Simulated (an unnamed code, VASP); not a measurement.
## TiC in VASP and in the unnamed code

```xyz
2
Lattice="0.0000 2.1657 2.1657 2.1657 0.0000 2.1657 2.1657 2.1657 0.0000" Properties=species:S:1:pos:R:3 pbc="T T T"
Ti    0.0000    0.0000    0.0000
C     2.1657    2.1657    2.1657
```

Alike in both runs: task relaxation of cell and atoms; functional LDA; k mesh 8 × 8 × 8; occupations gaussian, width 0.1 eV; no spin polarisation.

|  | VASP | unnamed code |
| --- | --- | --- |
| version | VASP 6.6.1 | unnamed code |
| potentials or method | VASP PAW LDA potentials, release 64 (Ti_sv, C), cutoff 600 eV | scalar-relativistic, plane waves, PAW |
| valence electrons in the cell | 16 | 16 |

The unnamed code gave:

| Item | Value |
| --- | --- |
| gap on the k mesh at the Fermi level, each at its own relaxed structure (eV) | none |
| relaxed volume (Å³/atom) | 9.67 |
| relaxed cell length with the largest relative difference (Å) | 3.012 |

Which values does VASP return?

gap on the k mesh at the Fermi level, each at its own relaxed structure (eV): none; relaxed volume (Å³/atom): 9.70; relaxed cell length with the largest relative difference (Å): 3.016.

LDA's correlation is that of Perdew and Zunger in VASP and of Perdew and Wang (1992) in the unnamed code. A gap of «none» marks a metal or a gap that the smearing closes.

Cost of the runs:

- unnamed code: 3 s of wall time on 4 threads of an AMD EPYC 7571, started by `dft run input.yaml --threads 4 --pin off --max-ram 10240MiB --backend cpu --events-out ev --progress --plain --runs-dir out`.

Each run was timed once on a host shared with other jobs, which can slow it. The unnamed code's time covers its whole relaxation, of 4 steps. The unnamed code was a development build. These times show the scale of the cost.
